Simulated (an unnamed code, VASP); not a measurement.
## ZrS in VASP and in the unnamed code

```
CELL_PARAMETERS angstrom
0.00000 2.53663 2.53663
2.53663 0.00000 2.53663
2.53663 2.53663 0.00000
ATOMIC_POSITIONS crystal
Zr 0.00000 0.00000 0.00000
S 0.50000 0.50000 0.50000
```

Alike in both runs: task single point; functional PBEsol; k mesh 16 × 16 × 16; occupations gaussian, width 0.15 eV; no spin polarisation.

```csv
,VASP,unnamed code
version,VASP 6.6.1,unnamed code
potentials or method,"VASP PAW PBE potentials, release 64 (Zr_sv, S)","scalar-relativistic, plane waves, PAW"
plane-wave cutoff (eV),520,420
valence electrons in the cell,18,18
```

|  | VASP | unnamed code | unnamed code less VASP |
| --- | --- | --- | --- |
| gap on the k mesh at the Fermi level (eV) | none | none | - |
| pressure (GPa) | 9.3 | 9.1 | -0.20 |

VASP's potentials were made for PBE, not for PBEsol, and the unnamed code warns of the same on its side. A gap of «none» marks a metal or a gap that the smearing closes.

Run times:

- unnamed code: 8.8 s of wall time on 1 thread of an Arm Neoverse N1, started by `dft run input.yaml --threads 1 --pin off --max-ram 2048MiB --backend cpu --events-out ev --progress --plain --runs-dir out`.

Each time is that of a single run on a shared host, so it is rough. A time includes anything else that the run computed. The unnamed code was a development build.
